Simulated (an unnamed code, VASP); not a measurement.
**Rh in VASP and in the unnamed code**

INCAR

```
SYSTEM = Rh
PREC = Accurate ; ENCUT = 520
EDIFF = 1E-6 ; ISMEAR = -1
SIGMA = 0.1 ; LREAL = .FALSE.
LASPH = .TRUE. ; NELM = 80
ALGO = Normal ; ISIF = 2
LWAVE = .FALSE. ; LCHARG = .TRUE.
GGA = CA ; LELF = .TRUE.
LVHAR = .TRUE. ; NBANDS = 38
```

KPOINTS

```
Automatic mesh
0
G
  15 15 4
  0 0 0
```

The input POSCAR:

```
Rh
1.0
    2.6219542950      0.0000000000      0.0000000000
   -1.3109771475      2.2706790270      0.0000000000
    0.0000000000      0.0000000000      8.5538536911
Rh
4
Direct
    0.0000000000      0.0000000000      1.0000000000
    0.0000000000      0.0000000000      0.5000000000
    0.3333333333      0.6666666667      0.2500000000
    0.6666666667      0.3333333333      0.7500000000
```

Input for the unnamed code:

```yaml
crystal:
  lattice:
    - [2.621954295, 0.0, 0.0]
    - [-1.3109771475, 2.270679027, 0.0]
    - [0.0, 0.0, 8.5538536911]
  atoms:
    - { symbol: Rh, position: [0.0, 0.0, 1.0] }
    - { symbol: Rh, position: [0.0, 0.0, 0.5] }
    - { symbol: Rh, position: [0.3333333333, 0.6666666667, 0.25] }
    - { symbol: Rh, position: [0.6666666667, 0.3333333333, 0.75] }
hamiltonian:
  xc: lda
  pseudopotentials:
    kind: paw
    paw:
      Rh: "pseudopotentials/Rh.paw"
basis:
  ecutwfc: 420
  fft_grid_basis: typed
kpoints:
  mp_grid: { grid: [15, 15, 4], shift: [0, 0, 0] }
magnetization:
  spin_polarized: false
scf:
  occupations: { method: fermi_dirac, width: 0.1 }
  lower_state_search: "off"
output:
  stress: true
```

Alike in both runs: task single point; functional LDA; k mesh 15 × 15 × 4; occupations fermi-dirac, width 0.1 eV; no spin polarisation.

|  | VASP | unnamed code |
| --- | --- | --- |
| version | VASP 6.6.1 | unnamed code |
| potentials or method | VASP PAW LDA potentials, release 64 (Rh_pv), cutoff 520 eV | plane waves (420 eV) with PAW, scalar-relativistic |
| valence electrons in the cell | 60 | 68 |

|  | VASP | unnamed code | unnamed code less VASP |
| --- | --- | --- | --- |
| pressure (GPa) | 15.2 | 14.2 | -1.04 |
| traceless stress, the component that is largest in VASP (GPa) | 0.14 | 0.14 | +0.003 |

LDA's correlation is that of Perdew and Zunger in VASP and of Perdew and Wang (1992) in the unnamed code. VASP's potentials hold 60 valence electrons a cell and the unnamed code's 68, so a difference there can come from the potentials and not from the codes.

How long it took:

|  | VASP | unnamed code |
| --- | --- | --- |
| wall time | not given | 2.7 s |
| run on | 1 core | 2 threads |
| processor | AMD EPYC 9R45 (Zen 5) | Arm Neoverse V2 |
| launch command | `mpirun -np 1 vasp_std > vasp.out` | `dft run input.yaml --threads 2 --pin off --max-ram 5120MiB --backend cpu --events-out ev --progress --plain --runs-dir out` |

Each time is that of a single run on a shared host, so it is rough. A time includes anything else that the run computed. The unnamed code was a development build.
